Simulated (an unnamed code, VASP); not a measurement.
**TeAs2S2 in VASP and in the unnamed code**

Contents of INCAR:

```
SYSTEM = TeAs2S2
ALGO = Normal
EDIFF = 1E-7
ENCUT = 520
GGA = PE
ISIF = 2
ISMEAR = -1
LASPH = .TRUE.
LCHARG = .FALSE.
LREAL = .FALSE.
LWAVE = .FALSE.
NBANDS = 22
NELM = 80
PREC = Accurate
SIGMA = 0.02
```

KPOINTS

```
k-points
0
G
  8 8 8
  0 0 0
```

File POSCAR:

```
TeAs2S2
1.0
    1.9585971716      1.0873044272      9.2682243471
   -1.9585971716      1.0873044272      9.2682243471
    0.0000000000     -2.1746088543      9.2682243471
As S Te
2 2 1
Direct
    0.4145772009      0.4145772009      0.3818692612
    0.5854227991      0.5854227991      0.6181307388
    0.2112611707      0.2112611707      0.2305490077
    0.7887388293      0.7887388293      0.7694509923
    0.0000000000      0.0000000000      0.0000000000
```

Input for the unnamed code:

```yaml
crystal:
  lattice:
    - [1.9585971716, 1.0873044272, 9.2682243471]
    - [-1.9585971716, 1.0873044272, 9.2682243471]
    - [0.0, -2.1746088543, 9.2682243471]
  atoms:
    - { symbol: As, position: [0.4145772009, 0.4145772009, 0.3818692612] }
    - { symbol: As, position: [0.5854227991, 0.5854227991, 0.6181307388] }
    - { symbol: S, position: [0.2112611707, 0.2112611707, 0.2305490077] }
    - { symbol: S, position: [0.7887388293, 0.7887388293, 0.7694509923] }
    - { symbol: Te, position: [0.0, 0.0, 0.0] }
kpoints:
  mp_grid: { grid: [8, 8, 8] }
  band_path:
    path:
      - [0.0, 0.0, 0.0]
      - [0.5, 0.5, 0.5]
      - [0.8241580818, 0.1758419182, 0.5]
      - [0.5, -0.1758419182, 0.1758419182]
      - [0.5, 0.0, 0.0]
      - [0.3379209591, -0.3379209591, 0.0]
      - [0.6620790409, 0.0, 0.3379209591]
      - [0.5, 0.0, 0.5]
      - [0.375, -0.5, -0.5]
      - [0.311198, 0.433594, 0.436198]
    npoints: 1
hamiltonian:
  xc: pbe
scf:
  occupations: { method: fermi_dirac, width: 0.02 }
  n_extra_bands: 5
output:
  forces: true
  stress: true
  eigenvalues: true
```

Change from the starting cell: uniaxial_x strain +4.0%.

Alike in both runs: task single point; functional PBE; k mesh 8 × 8 × 8; occupations fermi-dirac, width 0.02 eV; no spin polarisation.

|  | VASP | unnamed code |
| --- | --- | --- |
| version | VASP 6.6.1 | unnamed code |
| potentials or method | VASP PAW PBE potentials, release 64 (As, S, Te) | plane waves, PAW |
| plane-wave cutoff (eV) | 520 | 420 |
| valence electrons in the cell | 28 | 58 |

```tsv
	VASP	unnamed code	unnamed code less VASP
pressure (GPa)	0.1	0.2	+0.03
traceless stress, the component that is largest in VASP (GPa)	-1.66	-1.66	+0.004
rms of the force components (eV/Å)	0.024	0.024	0.0000
```

Atom by atom the forces differ by 0.002 eV/Å (rms over components). The functional is the same, so the differences come from potentials, cutoffs and numerics. VASP's potentials hold 28 valence electrons a cell and the unnamed code's 58, so a difference there can come from the potentials and not from the codes.

Neither program's run includes spin-orbit coupling.

Run times:

- unnamed code: 11 s of wall time on 4 threads of an Arm Neoverse V1, started by `dft run input.yaml --threads 4 --pin off --max-ram 4608MiB --backend cpu --events-out ev --progress --plain --runs-dir out`.

Each run was timed once on a shared host, so it is rough. A time includes anything else that the run computed. The unnamed code was a development build. These times show the scale of the cost.
